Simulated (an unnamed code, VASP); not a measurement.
**V2O3 in VASP and in the unnamed code**

File INCAR:

```
PREC     = Accurate       # precision mode
ENCUT    = 600            # plane-wave cutoff, eV
EDIFF    = 1E-6           # SCF threshold, eV
ISMEAR   = -1             # smearing method
SIGMA    = 0.02           # smearing width, eV
LREAL    = F              # projectors in reciprocal space
LASPH    = T              # aspherical terms in the spheres
NELM     = 200            # most SCF steps
ALGO     = Normal         # electronic algorithm
ISIF     = 2              # what is computed and relaxed
LWAVE    = F              # write WAVECAR
LCHARG   = F              # write CHGCAR
ISPIN    = 2              # spin polarisation
MAGMOM   = 2 -2 -2 2 0 0 0 0 0 0 # initial moments
LORBIT   = 11             # projections on sites
LMAXMIX  = 4              # l up to which the mixer works
LDAU     = T              # DFT+U
LDAUTYPE = 2            
LDAUL    = 2 -1           # shell
LDAUU    = 6.5 0          # U, eV
LDAUJ    = 0 0          
LDAUPRINT= 1            
GGA      = PE             # functional
NBANDS   = 59             # bands
GGA_COMPAT= F
```

KPOINTS

```
regular mesh
0
Gamma
  2 2 2
```

File POSCAR:

```
V2O3
1.0
    2.4760004800      1.4295195400      4.6673300000
   -2.4760004800      1.4295195400      4.6673300000
    0.0000000000     -2.8590390800      4.6673300000
V O
4 6
Direct
    0.8463000000      0.8463000000      0.8463000000
    0.6537000000      0.6537000000      0.6537000000
    0.1537000000      0.1537000000      0.1537000000
    0.3463000000      0.3463000000      0.3463000000
    0.0650000000      0.4350000000      0.7500000000
    0.7500000000      0.0650000000      0.4350000000
    0.4350000000      0.7500000000      0.0650000000
    0.9350000000      0.5650000000      0.2500000000
    0.2500000000      0.9350000000      0.5650000000
    0.5650000000      0.2500000000      0.9350000000
```

Input for the unnamed code:

```yaml
crystal:
  lattice:
    - [2.47600048, 1.42951954, 4.66733]
    - [-2.47600048, 1.42951954, 4.66733]
    - [0.0, -2.85903908, 4.66733]
  atoms:
    - { symbol: V, position: [0.8463, 0.8463, 0.8463], spin: 2.0 }
    - { symbol: V, position: [0.6537, 0.6537, 0.6537], spin: -2.0 }
    - { symbol: V, position: [0.1537, 0.1537, 0.1537], spin: -2.0 }
    - { symbol: V, position: [0.3463, 0.3463, 0.3463], spin: 2.0 }
    - { symbol: O, position: [0.065, 0.435, 0.75] }
    - { symbol: O, position: [0.75, 0.065, 0.435] }
    - { symbol: O, position: [0.435, 0.75, 0.065] }
    - { symbol: O, position: [0.935, 0.565, 0.25] }
    - { symbol: O, position: [0.25, 0.935, 0.565] }
    - { symbol: O, position: [0.565, 0.25, 0.935] }
magnetization:
  spin_polarized: true
hamiltonian:
  xc: pbe
  pseudopotentials: { kind: paw }
  hubbard: { sites: [{ species: V, l: d, u_eff: 6.5 }] }
basis:
  ecutwfc: 420
kpoints:
  mp_grid: { grid: [2, 2, 2] }
scf:
  occupations: { method: fermi_dirac, width: 0.02 }
  lower_state_search: "off"
  max_iter: 70
output:
  forces: true
  stress: true
```

Alike in both runs: task single point; functional PBE; k mesh 2 × 2 × 2; occupations fermi-dirac, width 0.02 eV; collinear spin; Hubbard terms V d U = 6.5 eV.

```csv
,VASP,unnamed code
version,VASP 6.6.1,unnamed code
potentials or method,"VASP PAW PBE potentials, release 64 (V_sv, O)","PAW, plane waves, scalar-relativistic"
plane-wave cutoff (eV),600,420
valence electrons in the cell,88,88
```

The unnamed code gave:

```
rms of the force components (eV/Å)                            : 0.488
net moment per atom (μB)                                      : 0.00
size of the moment on the site where the two differ most (μB) : 1.53
```

Task: Which values does VASP return?

Result: rms of the force components (eV/Å): 0.437; net moment per atom (μB): 0.00; size of the moment on the site where the two differ most (μB): 1.91.

Site moments also hang on the region over which each program counts them. The programs project onto different local orbitals, so the same U acts differently, and such runs can settle in different states. Atom by atom the forces differ by 0.050 eV/Å (rms over components).

The k mesh is coarse, so the values compare programs but aren't converged.

How long it took:

|  | VASP | unnamed code |
| --- | --- | --- |
| wall time | not given | 4 s |
| run on | 1 core | 2 threads |
| processor | Intel Xeon 6975P-C (Granite Rapids) | Arm Neoverse V2 |
| launch command | `mpirun -np 1 vasp_std > vasp.out` | `dft run input.yaml --threads 2 --pin off --max-ram 5120MiB --backend cpu --events-out ev --progress --plain --runs-dir out` |

Each time is that of a single run on a shared host, so it is rough. A time includes anything else that the run computed. The unnamed code was a development build. These times show the scale of the cost.
